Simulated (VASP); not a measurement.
# PtS2 (r.ap) in VASP: single point with PBE

Aim: the single point of PtS2 (r.ap) with PBE.

Program: VASP 6.6.1. These are calculated values, not measurements. Logs are shortened: lines on timing, memory, paths and dates and some standing lists are left out, and cuts for length are marked.

## Step 1: The cell of the first run

The cell holds a slab with vacuum, 3 atoms: a = 3.542 Å, b = 3.542 Å, c = 22.060 Å, α = 90.00°, β = 90.00°, γ = 120.00°.

## Step 2: Single point, PBE

INCAR

```
SYSTEM = PtS2
  PREC = Accurate
  ENCUT = 400
  EDIFF = 1E-6
  ISMEAR = 0
  SIGMA = 0.04
  LREAL = .False.
  LASPH = .True.
  NELM = 120
  ALGO = Normal
  ISIF = 2
  LWAVE = .False.
  LCHARG = .False.
  LDIPOL = .True.
  IDIPOL = 3
  DIPOL = 0.5 0.5 0.396
  GGA = PE
  NBANDS = 18
  GGA_COMPAT = .False.
  NELMDL = -8
```

KPOINTS

```
regular mesh
0
Gamma
  12 12 1
  0 0 0
```

POSCAR

```
PtS2
1.0
    3.5415575448      0.0000000000      0.0000000000
   -1.7707787724      3.0670788027      0.0000000000
    0.0000000000      0.0000000000     22.0600000000
S Pt
2 1
Direct
    0.3333333333      0.6666666667      0.3403508656
    0.6666666667      0.3333333333      0.4525503691
    0.0000000000      0.0000000000      0.3965363463
```

Potentials or basis: VASP PAW PBE potentials, release 64 (S, Pt).

Launch:

```bash
> cat potpaw_PBE.64/S/POTCAR potpaw_PBE.64/Pt/POTCAR > POTCAR
> mpirun -np 1 vasp_std > vasp.out
```

OUTCAR:

```text
SYSTEM = PtS2
   PREC = Accurate
   ENCUT = 400
   EDIFF = 1E-6
   ISMEAR = 0
   LREAL = .False.
   LASPH = .True.
   NELM = 120
   ISIF = 2
   GGA = PE
   NELMDL = -8

 ion  position               nearest neighbor table
   1  0.333  0.667  0.340-   3 2.39   3 2.39   3 2.39
   2  0.667  0.333  0.453-   3 2.39   3 2.39   3 2.39
   3  0.000  0.000  0.397-   2 2.39   2 2.39   2 2.39   1 2.39   1 2.39   1 2.39

  LATTYP: Found a hexagonal cell.
 ALAT       =     3.5415575448
 C/A-ratio  =     6.2288978002

  Lattice vectors:

 A1 = (   3.5415575448,   0.0000000000,   0.0000000000)
 A2 = (  -1.7707787724,   3.0670788027,   0.0000000000)
 A3 = (   0.0000000000,   0.0000000000,  22.0600000000)

Analysis of symmetry for initial positions (statically):
=====================================================================
 Subroutine PRICEL returns:
 Original cell was already a primitive cell.

 Routine SETGRP: Setting up the symmetry group for a
 hexagonal supercell.

 Subroutine GETGRP returns: Found  6 space group operations
 (whereof  6 operations were pure point group operations)
 out of a pool of 24 trial point group operations.

The static configuration has the point symmetry C_3v.

Analysis of symmetry for dynamics (positions and initial velocities):
=====================================================================
 Subroutine PRICEL returns:
 Original cell was already a primitive cell.

 Routine SETGRP: Setting up the symmetry group for a
 hexagonal supercell.

 Subroutine GETGRP returns: Found  6 space group operations
 (whereof  6 operations were pure point group operations)
 out of a pool of 24 trial point group operations.

The dynamic configuration has the point symmetry C_3v.

 Subroutine INISYM returns: Found  6 space group operations
 (whereof  6 operations are pure point group operations),
 and found     1 'primitive' translations

----------------------------------------------------------------------------------------

                                     Primitive cell

  volume of cell :     239.6209

  direct lattice vectors                    reciprocal lattice vectors
     3.541557545  0.000000000  0.000000000     0.282361641  0.163021569  0.000000000
    -1.770778772  3.067078803  0.000000000     0.000000000  0.326043139  0.000000000
     0.000000000  0.000000000 22.060000000     0.000000000  0.000000000  0.045330916

  length of vectors
     3.541557545  3.541557545 22.060000000     0.326043139  0.326043139  0.045330916
[... 83 lines left out ...]
   ISIF   =      2    stress and relaxation
   ISYM   =      2    0-nonsym 1-usesym 2-fastsym
   POTIM  = 0.5000    time-step for ionic-motion
   TEBEG  =    0.0;   TEEND  =   0.0 temperature during run
   PSTRESS=    0.0 pullay stress
   NELECT =      22.0000    total number of electrons
   NUPDOWN=      -1.0000    fix difference up-down
   EMIN   =  10.00;   EMAX   =-10.00  energy-range for DOS
   EFERMI =   0.00;   METHOD = LEGACY
   ISMEAR =     0;   SIGMA  =   0.04  broadening in eV -4-tet -1-fermi 0-gaus
   EFERMI_NEDOS =   21; number of points for ismear=-14 and -15
   IALGO  =     38    algorithm
   IMIX   =      4    mixing-type and parameters
     AMIX     =   0.40;   BMIX     =  1.00
     AMIX_MAG =   1.60;   BMIX_MAG =  1.00
  volume/ion in A,a.u.               =      79.87       539.01
  Fermi-wavevector in a.u.,A,eV,Ry     =   0.738540  1.395639  7.421184  0.545442
  Thomas-Fermi vector in A             =   1.832487
   LORBIT       =      0    0 simple, 1 ext, 2 COOP (PROOUT), +10 PAW based schemes
   GGA     = PE    functional components
   LHFCALC =     F    Hartree Fock is set to
   AEXX    =    0.0000 exact exchange contribution
   IVDW    =     0    specifies the selected vdW correction
   LEPSILON=     F    determine dielectric tensor
   LRPA    =     F    only Hartree local field effects (RPA)
 non-spin polarized calculation
 Gauss-broadening in eV      SIGMA  =   0.04
  energy-cutoff  :      400.00
  volume of cell :      239.62
 maximum number of plane-waves:      4377
 NGX is ok and might be reduce to    24
   NGX = 11   NGY = 11   NGZ = 71

 dipolmoment           0.000000      0.000000      0.000005 electrons x Angstroem

 number of electron      21.9999993 magnetization

 dipolmoment           0.000000      0.000000     -0.000022 electrons x Angstroem

 Free energy of the ion-electron system (eV)
  ---------------------------------------------------
  ext. energy  EPLUGINS =         0.00000000
  ---------------------------------------------------
  free energy    TOTEN  =       -15.45193937 eV

  energy without entropy =      -15.45193937  energy(sigma->0) =      -15.45193937

 E-fermi :  -3.3532     XC(G=0):  -2.9923

 val. band max:       -3.5473383974   @ k =   0.1667   0.1667   0.0000
 cond. band min:      -1.7209533479   @ k =   0.2500   0.0000   0.0000
 fundamental gap:      1.8263850495
 Fermi energy:        -3.3532280563

 k-point     1 :       0.0000    0.0000    0.0000
  band No.  band energies     occupation
      1     -17.5950      2.00000
      2     -15.3716      2.00000
      3      -9.1040      2.00000
      4      -9.1040      2.00000
      5      -8.8120      2.00000
      6      -6.4263      2.00000
[... 376 lines left out ...]
      5      -8.7193      2.00000
      6      -7.0082      2.00000
[... 10 lines left out ...]
     17       5.9168      0.00000
     18       6.0168      0.00000

------------------------ aborting loop because EDIFF is reached ----------------------------------------

 vacuum level on the upper side and lower side of the slab       (xc-potential included)        -0.152        -0.154

  FORCE on cell =-STRESS in cart. coord.  units (eV):
  Direction    XX          YY          ZZ          XY          YZ          ZX
  --------------------------------------------------------------------------------------
  -------------------------------------------------------------------------------------
  Total        0.7938183      0.7938183      0.1844199      0.0000000      0.0000000      0.0000000
  in kB        5.3077073      5.3077073      1.2330869      0.0000000      0.0000000      0.0000000
  external PRESSURE =       3.9495005 kB  Pullay stress =       0.0000000 kB

 VOLUME and BASIS-vectors are now :
 -----------------------------------------------------------------------------
  energy-cutoff  :      400.00
  volume of cell :      239.62
      direct lattice vectors                 reciprocal lattice vectors
     3.541557545  0.000000000  0.000000000     0.282361641  0.163021569  0.000000000
    -1.770778772  3.067078803  0.000000000     0.000000000  0.326043139  0.000000000
     0.000000000  0.000000000 22.060000000     0.000000000  0.000000000  0.045330916

 POSITION                                       TOTAL-FORCE (eV/Angst)
 -----------------------------------------------------------------------------------
     -0.00000      2.04472      7.50814        -0.000000      0.000000     -0.068076
      1.77078      1.02236      9.98326         0.000000      0.000000      0.102118
      0.00000      0.00000      8.74759         0.000000      0.000000     -0.034042
 -----------------------------------------------------------------------------------
    total drift:                               -0.000000     -0.000000     -0.000098

  FREE ENERGIE OF THE ION-ELECTRON SYSTEM (eV)
  ---------------------------------------------------
  free  energy   TOTEN  =       -15.4519393663 eV

  energy  without entropy=      -15.4519393663  energy(sigma->0) =      -15.45193937

 vacuum level on the upper side and lower side of the slab         2.681         2.680
```

It took 3.5 min on 1 thread of AMD EPYC 7R43 (Zen 3), shared host; peak memory 0.22 GiB.

Results:

* Free energy: -15.4519 eV
* Largest force: 0.102 eV/Å
* Band gap on the k mesh: 1.83 eV, indirect (least direct gap 1.98 eV)

Forces in eV/Å, atoms in the order of the input:
```
S    0.000  0.000 -0.068
S    0.000  0.000  0.102
Pt   0.000  0.000 -0.034
```

Levels at points of the mesh, in eV from the valence-band top:
```tsv
k point	band 7	band 8	band 9	band 10	band 11	band 12	band 13	band 14	band 15	band 16
(0.00, 0.00, 0.00)	-2.88	-0.81	-0.69	-0.23	-0.23	3.26	3.26	5.44	5.81	6.27
(0.50, 0.00, 0.00)	-2.16	-2.12	-1.97	-1.68	-1.42	2.90	3.04	5.56	6.79	8.46
```

Caveat: spin-orbit coupling is left out, which moves the levels of the heavy elements.
